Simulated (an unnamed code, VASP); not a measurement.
## MgO5: VASP beside the unnamed code

```
Mg O
1.0
     4.24914    0.00000    0.00000
    -2.12457    3.67986    0.00000
     0.00000    0.00000    3.68478
Mg O
1 5
Cartesian
  0.0000 0.0000 1.8424
  0.0000 2.4532 1.8424
  2.1246 1.2266 1.8424
  0.0000 0.0000 0.0000
  0.0000 2.4532 0.0000
  2.1246 1.2266 0.0000
```

Alike in both runs: task single point; functional PBE; k mesh 12 × 12 × 10; occupations gaussian, width 0.1 eV; collinear spin.

|  | VASP | unnamed code |
| --- | --- | --- |
| version | VASP 6.6.1 | unnamed code |
| potentials or method | VASP PAW PBE potentials, release 64 (Mg, O) | scalar-relativistic, plane waves, PAW |
| plane-wave cutoff (eV) | 520 | 420 |
| valence electrons in the cell | 32 | 40 |

|  | VASP | unnamed code | unnamed code less VASP |
| --- | --- | --- | --- |
| gap on the k mesh at the Fermi level (eV) | none | none | - |
| pressure (GPa) | -0.3 | 0.0 | +0.31 |
| traceless stress, the component that is largest in VASP (GPa) | 0.27 | -0.03 | -0.299 |
| net moment per atom (μB) | 0.33 | 0.32 | -0.001 |
| size of the moment on the site where the two differ most (μB) | 0.93 | 0.94 | +0.011 |

Site moments also hang on the region over which each program counts them. A gap of «none» marks a metal or a gap that the smearing closes. VASP's potentials hold 32 valence electrons a cell and the unnamed code's 40, so a difference there can come from the potentials and not from the codes. The unnamed code's warnings: stability check not made.

Time and hardware:

- unnamed code: 81 s of wall time on 1 thread of an Arm Neoverse V2, started by `dft run input.yaml --threads 1 --pin off --max-ram 2560MiB --backend cpu --events-out ev --progress --plain --runs-dir out`.

Each time is that of a single run on a host shared with other jobs, which can slow it. A run may also have computed things that aren't shown. The unnamed code was a development build.
